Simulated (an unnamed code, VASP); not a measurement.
# Be2S in VASP and in the unnamed code

```
CELL_PARAMETERS angstrom
3.77021 0.00000 0.00000
-1.88511 3.26510 0.00000
0.00000 0.00000 3.37627
ATOMIC_POSITIONS crystal
Be 0.33333 0.66667 0.50000
Be 0.66667 0.33333 0.50000
S 0.00000 0.00000 0.00000
```

Change from the starting cell: species swapped into the LaCu2 type (P6/mmm, No. 191).

Alike in both runs: task relaxation of cell and atoms; functional PBE; k mesh 6 × 6 × 6; occupations gaussian, width 0.1 eV; no spin polarisation.

|  | VASP | unnamed code |
| --- | --- | --- |
| version | VASP 6.6.1 | unnamed code |
| potentials or method | VASP PAW PBE potentials, release 64 (Be, S), cutoff 600 eV | scalar-relativistic, plane waves, PAW |
| valence electrons in the cell | 10 | 10 |

VASP gave:

| Property | Result |
| --- | --- |
| gap on the k mesh at the Fermi level, each at its own relaxed structure (eV) | none |
| relaxed volume (Å³/atom) | 11.75 |
| relaxed cell length with the largest relative difference (Å) | 3.185 |

Problem. What did the unnamed code give for the same quantities?

Solution. gap on the k mesh at the Fermi level, each at its own relaxed structure (eV): none; relaxed volume (Å³/atom): 11.73; relaxed cell length with the largest relative difference (Å): 3.176.

A gap of «none» marks a metal or a gap that the smearing closes.

Noted on VASP's run: the volume moved by over 15 %.

Cost of the runs:

- unnamed code: 4.7 s of wall time on 1 thread of an Arm Neoverse V1, started by `dft run input.yaml --threads 1 --pin off --max-ram 2048MiB --backend cpu --events-out ev --progress --plain --runs-dir out`.

Each run was timed once on a shared host, so it is rough. The unnamed code's time covers its whole relaxation, of 5 steps. The unnamed code was a development build. These times show the scale of the cost.
